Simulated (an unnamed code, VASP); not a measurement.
Two plane-wave programs on Cu

Contents of INCAR:

```
SYSTEM = Cu
ALGO = Normal
EDIFF = 1E-6
ENCUT = 820
GGA = PE
GGA_COMPAT = .False.
ISIF = 2
ISMEAR = 0
LASPH = .True.
LCHARG = .False.
LREAL = .False.
LWAVE = .False.
NBANDS = 26
NELM = 120
PREC = Accurate
SIGMA = 0.1
```

KPOINTS

```
k-points
0
Gamma
  3 3 2
  0 0 0
```

The input POSCAR:

```
Cu
1.0
    2.5340966698      0.0000000000      0.0000000000
   -1.2670483349      2.1945920917      0.0000000000
    0.0000000000      0.0000000000      4.1125710000
Cu
2
Direct
    0.3333333333      0.6666666667      0.2500000000
    0.6666666667      0.3333333333      0.7500000000
```

Input for the unnamed code:

```yaml
crystal:
  lattice:
    - [2.5340966698, 0.0, 0.0]
    - [-1.2670483349, 2.1945920917, 0.0]
    - [0.0, 0.0, 4.112571]
  atoms:
    - { symbol: Cu, position: [0.3333333333, 0.6666666667, 0.25] }
    - { symbol: Cu, position: [0.6666666667, 0.3333333333, 0.75] }
basis:
  ecutwfc: 420
kpoints:
  mp_grid: { grid: [3, 3, 2] }
hamiltonian:
  xc: pbe
scf:
  occupations: { method: gaussian, width: 0.1 }
  convergence: { dr2_threshold: "1e-11 eV" }
  max_iter: 88
output:
  forces: true
  stress: true
  eigenvalues: true
```

Alike in both runs: task single point; functional PBE; k mesh 3 × 3 × 2; occupations gaussian, width 0.1 eV; no spin polarisation.

|  | VASP | unnamed code |
| --- | --- | --- |
| version | VASP 6.6.1 | unnamed code |
| potentials or method | VASP PAW PBE potentials, release 64 (Cu_sv_GW) | scalar-relativistic, plane waves, PAW |
| plane-wave cutoff (eV) | 820 | 420 |
| valence electrons in the cell | 38 | 38 |

The unnamed code gave:

```
gap on the k mesh at the Fermi level (eV)                     : none
pressure (GPa)                                                : 6.2
traceless stress, the component that is largest in VASP (GPa) : 1.52
```

Question: What did VASP give for the same quantities?

Answer: gap on the k mesh at the Fermi level (eV): none; pressure (GPa): 5.1; traceless stress, the component that is largest in VASP (GPa): 1.59.

A gap of «none» marks a metal or a gap that the smearing closes.

The k mesh is coarse, so the values compare programs but aren't converged.

Cost of the runs:

- unnamed code: 1.3 s of wall time on 1 thread (processor not recorded), started by `dft run input.yaml --threads 1 --pin off --max-ram 1331MiB --backend cpu --events-out ev --progress --plain --runs-dir out`.

Each run was timed once on a shared host, so it is rough. A run may also have computed things that aren't shown. The unnamed code was a development build. These times show the scale of the cost.
